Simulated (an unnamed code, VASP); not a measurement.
# Li2S: VASP beside the unnamed code

Contents of INCAR:

```
SYSTEM = Li2S
PREC     = Accurate       ! precision mode
ENCUT    = 750            ! plane-wave cutoff, eV
EDIFF    = 1E-6           ! SCF threshold, eV
ISMEAR   = -1             ! smearing method
SIGMA    = 0.05           ! smearing width, eV
LREAL    = .FALSE.        ! projectors in reciprocal space
LASPH    = .TRUE.         ! aspherical terms in the spheres
NELM     = 120            ! most SCF steps
ALGO     = Normal         ! electronic algorithm
ISIF     = 2              ! what is computed and relaxed
LWAVE    = .FALSE.        ! write WAVECAR
LCHARG   = .FALSE.        ! write CHGCAR
GGA      = PS             ! functional
NBANDS   = 13             ! bands
GGA_COMPAT= .FALSE.
```

KPOINTS

```
Automatic mesh
0
G
  8 8 8
  0 0 0
```

File POSCAR:

```
Li2S
1.0
    0.0000000000      2.9002886734      2.9002886734
    2.9002886734      0.0000000000      2.9002886734
    2.9002886734      2.9002886734      0.0000000000
S Li
1 2
Direct
    0.0000000000      0.0000000000      0.0000000000
    0.7500000000      0.7500000000      0.7500000000
    0.2500000000      0.2500000000      0.2500000000
```

File input.yaml:

```yaml
crystal:
  lattice:
    - [0.0, 2.9002886734, 2.9002886734]
    - [2.9002886734, 0.0, 2.9002886734]
    - [2.9002886734, 2.9002886734, 0.0]
  atoms:
    - { symbol: S, position: [0.0, 0.0, 0.0] }
    - { symbol: Li, position: [0.75, 0.75, 0.75] }
    - { symbol: Li, position: [0.25, 0.25, 0.25] }
kpoints:
  mp_grid: { grid: [8, 8, 8] }
scf:
  occupations: { method: fermi_dirac, width: 0.05 }
hamiltonian:
  xc: pbesol
  pseudopotentials: { kind: all_electron, lapw: { basis_error: 0.001 } }
output:
  forces: true
  stress: true
  eigenvalues: true
```

Change from the starting cell: volume scaled by 1.06.

Alike in both runs: task single point; functional PBEsol; k mesh 8 × 8 × 8; occupations fermi-dirac, width 0.05 eV; no spin polarisation.

|  | VASP | unnamed code |
| --- | --- | --- |
| version | VASP 6.6.1 | unnamed code |
| potentials or method | VASP PAW PBE potentials, release 64 (S, Li_sv), cutoff 750 eV | all-electron LAPW, scalar-relativistic |

VASP gave:

```
gap on the k mesh at the Fermi level (eV) : 3.25
least direct gap on the mesh (eV)         : 3.84
pressure (GPa)                            : -2.9
```

Task: Which values does the unnamed code return?

Result: gap on the k mesh at the Fermi level (eV): 3.25; least direct gap on the mesh (eV): 3.84; pressure (GPa): -2.8.

VASP's potentials were made for PBE, not for PBEsol. The unnamed code ran all-electron here, and VASP with PAW potentials.

Cost of the runs:

- unnamed code: 0.74 s of wall time on 2 threads of an AMD EPYC 9R45 (Zen 5), started by `dft run input.yaml --threads 2 --pin off --max-ram 8192MiB --backend cpu --events-out ev --progress --plain --runs-dir out`.

Each time is that of a single run on a host shared with other jobs, which can slow it. A run may also have computed things that aren't shown. The unnamed code was a development build.
